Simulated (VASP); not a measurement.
# ZrB2 (P6/mmm) in VASP: settings compared, part 2 of 2

VASP 6.6.1.

### Step 4. Single point, r2SCAN (10.49 Å³/atom)

This run uses another cell than the first one, of 10.49 Å³/atom.

The input, POSCAR:

```
ZrB2
1.0
    3.1887474446      0.0000000000      0.0000000000
   -1.5943737223      2.7615362933      0.0000000000
    0.0000000000      0.0000000000      3.5729580187
Zr B
1 2
Direct
    0.0000000000      0.0000000000      0.0000000000
    0.3333333333      0.6666666667      0.5000000000
    0.6666666667      0.3333333333      0.5000000000
```

The input, INCAR.step1:

```
SYSTEM = ZrB2
ALGO     = Normal         ! electronic algorithm
EDIFF    = 1E-4           ! SCF threshold, eV
ENCUT    = 520            ! plane-wave cutoff, eV
GGA      = PE             ! functional
ISMEAR   = 0              ! smearing method
LASPH    = .TRUE.         ! aspherical terms in the spheres
LCHARG   = .FALSE.        ! write CHGCAR
LREAL    = .FALSE.        ! projectors in reciprocal space
LWAVE    = .TRUE.         ! write WAVECAR
NBANDS   = 16             ! bands
NELM     = 60             ! most SCF steps
PREC     = Accurate       ! precision mode
SIGMA    = 0.05           ! smearing width, eV
```

The input, INCAR.step2:

```
SYSTEM = ZrB2
ALGO     = Normal         ! electronic algorithm
EDIFF    = 1E-6           ! SCF threshold, eV
ENCUT    = 520            ! plane-wave cutoff, eV
ISIF     = 2              ! what is computed and relaxed
ISMEAR   = 0              ! smearing method
ISTART   = 1            
LASPH    = .TRUE.         ! aspherical terms in the spheres
LCHARG   = .FALSE.        ! write CHGCAR
LMIXTAU  = .TRUE.       
LREAL    = .FALSE.        ! projectors in reciprocal space
LWAVE    = .FALSE.        ! write WAVECAR
METAGGA  = R2SCAN         ! meta-GGA
NBANDS   = 16             ! bands
NELM     = 60             ! most SCF steps
PREC     = Accurate       ! precision mode
SIGMA    = 0.05           ! smearing width, eV
```

The input, KPOINTS:

```
k-points
0
G
  8 8 8
  0 0 0
```

Potentials or basis: VASP PAW PBE potentials, release 64 (Zr_sv, B).

Started as:

```sh
cat potpaw_PBE.64/Zr_sv/POTCAR potpaw_PBE.64/B/POTCAR > POTCAR
cp INCAR.step1 INCAR
mpirun -np 1 vasp_std > vasp.out
cp INCAR.step2 INCAR
mpirun -np 1 vasp_std > vasp.out
```

OUTCAR:

```text
SYSTEM = ZrB2
   EDIFF = 1E-6
   ENCUT = 520
   ISIF = 2
   ISMEAR = 0
   ISTART = 1
   LASPH = .TRUE.
   LREAL = .FALSE.
   METAGGA = R2SCAN
   NELM = 60
   PREC = Accurate

 ion  position               nearest neighbor table
   1  0.000  0.000  0.000-   2 2.57   3 2.57   2 2.57   3 2.57   3 2.57   3 2.57   2 2.57   2 2.57
                             3 2.57   3 2.57   2 2.57   2 2.57
   2  0.333  0.667  0.500-   3 1.84   3 1.84   3 1.84   1 2.57   1 2.57   1 2.57   1 2.57   1 2.57
                             1 2.57
   3  0.667  0.333  0.500-   2 1.84   2 1.84   2 1.84   1 2.57   1 2.57   1 2.57   1 2.57   1 2.57
                             1 2.57

  LATTYP: Found a hexagonal cell.
 ALAT       =     3.1887474446
 C/A-ratio  =     1.1204894965

  Lattice vectors:

 A1 = (   3.1887474446,   0.0000000000,   0.0000000000)
 A2 = (  -1.5943737223,   2.7615362933,   0.0000000000)
 A3 = (   0.0000000000,   0.0000000000,   3.5729580187)

Analysis of symmetry for initial positions (statically):
=====================================================================
 Subroutine PRICEL returns:
 Original cell was already a primitive cell.

 Routine SETGRP: Setting up the symmetry group for a
 hexagonal supercell.

 Subroutine GETGRP returns: Found 24 space group operations
 (whereof 24 operations were pure point group operations)
 out of a pool of 24 trial point group operations.

The static configuration has the point symmetry D_6h.

Analysis of symmetry for dynamics (positions and initial velocities):
=====================================================================
 Subroutine PRICEL returns:
 Original cell was already a primitive cell.

 Routine SETGRP: Setting up the symmetry group for a
 hexagonal supercell.

 Subroutine GETGRP returns: Found 24 space group operations
 (whereof 24 operations were pure point group operations)
 out of a pool of 24 trial point group operations.

The dynamic configuration has the point symmetry D_6h.

 Subroutine INISYM returns: Found 24 space group operations
 (whereof 24 operations are pure point group operations),
 and found     1 'primitive' translations

----------------------------------------------------------------------------------------

                                     Primitive cell

  volume of cell :      31.4629

  direct lattice vectors                    reciprocal lattice vectors
     3.188747445  0.000000000  0.000000000     0.313602760  0.181058638  0.000000000
    -1.594373722  2.761536293  0.000000000     0.000000000  0.362117276  0.000000000
     0.000000000  0.000000000  3.572958019     0.000000000  0.000000000  0.279880143

  length of vectors
     3.188747445  3.188747445  3.572958019     0.362117276  0.362117276  0.279880143

  position of ions in fractional coordinates (direct lattice)
     0.000000000  0.000000000  0.000000000
     0.333333333  0.666666667  0.500000000
     0.666666667  0.333333333  0.500000000

  ion indices of the primitive-cell ions
   primitive index   ion index
                 1           1
                 2           2
                 3           3
[... 21 lines left out ...]

 Subroutine IBZKPT returns following result:
 ===========================================

 Found     50 irreducible k-points:

 Following reciprocal coordinates:
            Coordinates               Weight
  0.000000  0.000000  0.000000      1.000000
  0.125000  0.000000  0.000000      6.000000
  0.250000  0.000000  0.000000      6.000000
  0.375000 -0.000000  0.000000      6.000000
  0.500000  0.000000  0.000000      3.000000
  0.125000  0.125000  0.000000      6.000000
[... 16 lines left out ...]
  0.250000  0.000000  0.250000     12.000000
  0.375000 -0.000000  0.250000     12.000000
 [... further k-points ...]
   k-points           NKPTS =     50   k-points in BZ     NKDIM =     50   number of bands    NBANDS=     16
   number of dos      NEDOS =    301   number of ions     NIONS =      3
   total plane-waves  NPLWV =  16128
   dimension x,y,z NGX =    24 NGY =   24 NGZ =   28
   dimension x,y,z NGXF=    48 NGYF=   48 NGZF=   56
   ions per type =               1   2
   NGX,Y,Z   is equivalent  to a cutoff of  12.51, 12.51, 13.03 a.u.
   NGXF,Y,Z  is equivalent  to a cutoff of  25.02, 25.02, 26.06 a.u.
 SYSTEM =  ZrB2
   PREC   = accura    normal or accurate (medium, high low for compatibility)
   ISTART =      1    job   : 0-new  1-cont  2-samecut
   ICHARG =      0    charge: 1-file 2-atom 10-const
   ISPIN  =      1    spin polarized calculation?
   LNONCOLLINEAR =      F non collinear calculations
   LSORBIT =      F    spin-orbit coupling
   LASPH  =      T    aspherical Exc in radial PAW
   ENCUT  =  520.0 eV  38.22 Ry    6.18 a.u.   5.93  5.93  6.64*2*pi/ulx,y,z
   NELM   =     60;   NELMIN=  2; NELMDL=  0     # of ELM steps
   EDIFF  = 0.1E-05   stopping-criterion for ELM
   LREAL  =      F    real-space projection
   EDIFFG = 0.1E-04   stopping-criterion for IOM
   NSW    =      0    number of steps for IOM
   IBRION =     -1    ionic relax: 0-MD 1-quasi-New 2-CG
   NFREE  =      0    steps in history (QN), initial steepest desc. (CG)
   ISIF   =      2    stress and relaxation
   ISYM   =      2    0-nonsym 1-usesym 2-fastsym
   POTIM  = 0.5000    time-step for ionic-motion
   TEBEG  =    0.0;   TEEND  =   0.0 temperature during run
   PSTRESS=    0.0 pullay stress
   NELECT =      18.0000    total number of electrons
   NUPDOWN=      -1.0000    fix difference up-down
   EMIN   =  10.00;   EMAX   =-10.00  energy-range for DOS
   EFERMI =   0.00;   METHOD = LEGACY
   ISMEAR =     0;   SIGMA  =   0.05  broadening in eV -4-tet -1-fermi 0-gaus
   EFERMI_NEDOS =   21; number of points for ismear=-14 and -15
   IALGO  =     38    algorithm
   IMIX   =      4    mixing-type and parameters
     AMIX     =   0.40;   BMIX     =  1.00
     AMIX_MAG =   1.60;   BMIX_MAG =  1.00
  volume/ion in A,a.u.               =      10.49        70.77
  Fermi-wavevector in a.u.,A,eV,Ry     =   1.359042  2.568216 25.129878  1.846994
  Thomas-Fermi vector in A             =   2.485823
   LORBIT       =      0    0 simple, 1 ext, 2 COOP (PROOUT), +10 PAW based schemes
   METAGGA = R2SCAN    functional components
   LHFCALC =     F    Hartree Fock is set to
   AEXX    =    0.0000 exact exchange contribution
   IVDW    =     0    specifies the selected vdW correction
   LEPSILON=     F    determine dielectric tensor
   LRPA    =     F    only Hartree local field effects (RPA)
 non-spin polarized calculation
 Gauss-broadening in eV      SIGMA  =   0.05
  energy-cutoff  :      520.00
  volume of cell :       31.46
 maximum number of plane-waves:       866
 NGX is ok and might be reduce to    24
   NGX = 11   NGY = 11   NGZ = 13

 number of electron      18.0000000 magnetization

 Free energy of the ion-electron system (eV)
  ---------------------------------------------------
  ext. energy  EPLUGINS =         0.00000000
  ---------------------------------------------------
  free energy    TOTEN  =       -40.62534434 eV

  energy without entropy =      -40.62468217  energy(sigma->0) =      -40.62501325

 E-fermi :  10.3588     XC(G=0): -13.2528

 val. band max:       10.2602086257   @ k =   0.1250   0.0000   0.3750
 cond. band min:      10.3659959033   @ k =   0.1250   0.1250   0.2500
 fundamental gap:      0.1057872776
 Fermi energy:        10.3587785445

 k-point     1 :       0.0000    0.0000    0.0000
  band No.  band energies     occupation
      1     -40.0947      2.00000
      2     -17.5862      2.00000
      3     -17.0255      2.00000
      4     -17.0255      2.00000
      5      -3.1439      2.00000
      6       7.6891      2.00000
[... 433 lines left out ...]
      3     -17.5795      2.00000
      4     -17.1866      2.00000
      5      -0.4197      2.00000
      6       2.8849      2.00000
[... 8 lines left out ...]
     15      18.7158      0.00000
     16      22.1900      0.00000

 [... further k-points ...]

------------------------ aborting loop because EDIFF is reached ----------------------------------------

  FORCE on cell =-STRESS in cart. coord.  units (eV):
  Direction    XX          YY          ZZ          XY          YZ          ZX
  --------------------------------------------------------------------------------------
  -------------------------------------------------------------------------------------
  Total       -0.8794155     -0.8794155     -0.9072052      0.0000000     -0.0000000      0.0000000
  in kB      -44.7822473    -44.7822473    -46.1973770      0.0000000     -0.0000000      0.0000000
  external PRESSURE =     -45.2539572 kB  Pullay stress =       0.0000000 kB

 VOLUME and BASIS-vectors are now :
 -----------------------------------------------------------------------------
  energy-cutoff  :      520.00
  volume of cell :       31.46
      direct lattice vectors                 reciprocal lattice vectors
     3.188747445  0.000000000  0.000000000     0.313602760  0.181058638  0.000000000
    -1.594373722  2.761536293  0.000000000     0.000000000  0.362117276  0.000000000
     0.000000000  0.000000000  3.572958019     0.000000000  0.000000000  0.279880143

 POSITION                                       TOTAL-FORCE (eV/Angst)
 -----------------------------------------------------------------------------------
      0.00000      0.00000      0.00000        -0.000000      0.000000      0.000000
     -0.00000      1.84102      1.78648        -0.000000      0.000000      0.000000
      1.59437      0.92051      1.78648         0.000000     -0.000000      0.000000
 -----------------------------------------------------------------------------------
    total drift:                               -0.000000      0.000000     -0.000000

  FREE ENERGIE OF THE ION-ELECTRON SYSTEM (eV)
  ---------------------------------------------------
  free  energy   TOTEN  =       -40.6253443421 eV

  energy  without entropy=      -40.6246821676  energy(sigma->0) =      -40.62501325
```

Wall time 31 s (1 thread of Intel Xeon 6975P-C (Granite Rapids), shared host); peak memory 0.16 GiB.

Results:

- Free energy: -40.6253 eV
- Pressure: -4.5 GPa
- Band gap on the k mesh: zero (bands 9 and 10 overlap by 0.68 eV)

Stress tensor (GPa, compression positive):
```
-4.48  0.00  0.00
 0.00 -4.48  0.00
 0.00  0.00 -4.62
```

Levels at points of the mesh, in eV from the Fermi level:
```
           k point  band 5  band 6  band 7  band 8  band 9  band 10  band 11  band 12  band 13  band 14
(0.00, 0.00, 0.00)  -13.50   -2.67   -2.67   -2.63   -2.60     3.54     3.54     4.31     4.31     4.88
(0.50, 0.00, 0.00)   -9.42   -9.19   -4.06   -3.23   -2.68     2.26     2.41     5.07     5.12     6.60
(0.00, 0.00, 0.50)  -11.54   -7.33   -0.99   -0.99    0.43     0.43     0.87     0.87     1.88     5.30
(0.50, 0.00, 0.50)  -10.52   -7.51   -4.76   -4.27   -2.28     3.83     4.14     5.42     6.26     6.62
```

Caveat: the cell stands under tension; the PAW data sets were made with another functional, which shifts forces and pressure a little.

### Step 5. Summary

| level | cell | gap on the mesh (eV) | pressure (GPa) |
| --- | --- | --- | --- |
| r2SCAN | a = 3.169, b = 3.169, c = 3.546 Å, angles 90.0, 90.0, 120.0°, 3 atoms | none | 0.1 |
| r2SCAN+rVV10 | a = 3.170, b = 3.170, c = 3.544 Å, angles 90.0, 90.0, 120.0°, 3 atoms | none | -0.7 |
| r2SCAN | a = 3.189, b = 3.189, c = 3.573 Å, angles 90.0, 90.0, 120.0°, 3 atoms | none | -4.5 |

Alike in all rows: task single point; potentials or basis VASP PAW PBE potentials, release 64 (Zr_sv, B); no spin polarisation; k mesh 8 × 8 × 8; cutoff (eV) 520; smearing gaussian 0.05 eV.

Caveats: the PAW data sets were made with another functional, which shifts forces and pressure a little; the cell stands under tension (at least some runs).

Total energies depend on the potentials used, so only differences within one code and one set of settings carry meaning.

The gap in the log of VASP goes by the Fermi energy; the results here count the filled bands.